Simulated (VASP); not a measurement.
## BP: single point with LDA

The system is BP.

```
B P
1.0
     0.00851    2.26900    2.26900
     2.27751    0.00000    2.27751
     2.26900    2.26900    0.00851
B P
1 1
Direct
  0.00000 0.00000 0.00000
  0.75000 0.75000 0.75000
```

This cell differs from its parent crystal: strain +0.0075 x Voigt [0, 0, 0, 0, 1, 0].

- Program: VASP 6.6.1
- Task: single point
- Functional: LDA
- Potentials or basis: VASP PAW LDA potentials, release 64 (B, P)
- Cutoff: 520 eV
- k mesh: 10 × 10 × 10
- Occupations: gaussian, width 0.05 eV
- Spin: no spin polarisation
- Dipole correction: no
- Further INCAR settings: ALGO = Normal; EDIFF = 1e-07; NBANDS = 11

```yaml
Pressure: -5.3 GPa
Largest_force: 0.050 eV/Å
Band_gap_on_the_k_mesh: 1.17 eV, indirect (least direct gap 3.29 eV)
```

Forces in eV/Å, atoms in the order of the input:
```
B    0.000 -0.050  0.000
P    0.000  0.050  0.000
```

Stress tensor (GPa, compression positive):
```
-5.31  0.00 -1.50
 0.00 -5.32  0.00
-1.50  0.00 -5.31
```

Levels at points of the mesh, in eV from the valence-band top:
```
           k point  band 2  band 3  band 4  band 5  band 6  band 7
(0.00, 0.00, 0.00)   -0.02   -0.01    0.00    3.29    3.37    3.45
(0.50, 0.00, 0.00)   -9.02   -1.79   -1.78    3.72    4.61    4.69
(0.00, 0.50, 0.00)   -9.02   -1.74   -1.73    3.82    4.65    4.73
(0.50, 0.50, 0.00)   -8.50   -4.12   -4.12    1.29    1.54   11.98
(0.50, 0.00, 0.50)   -8.50   -4.17   -4.06    1.27    1.56   11.96
```

Wall time 11 s on 1 thread of Intel(R) Xeon(R) 6975P-C (Granite Rapids), on a shared host, peak memory 0.15 GiB.

Caveat: the cell differs from its parent crystal (strain +0.0075 x Voigt [0, 0, 0, 0, 1, 0]). A k mesh can miss the band edges.
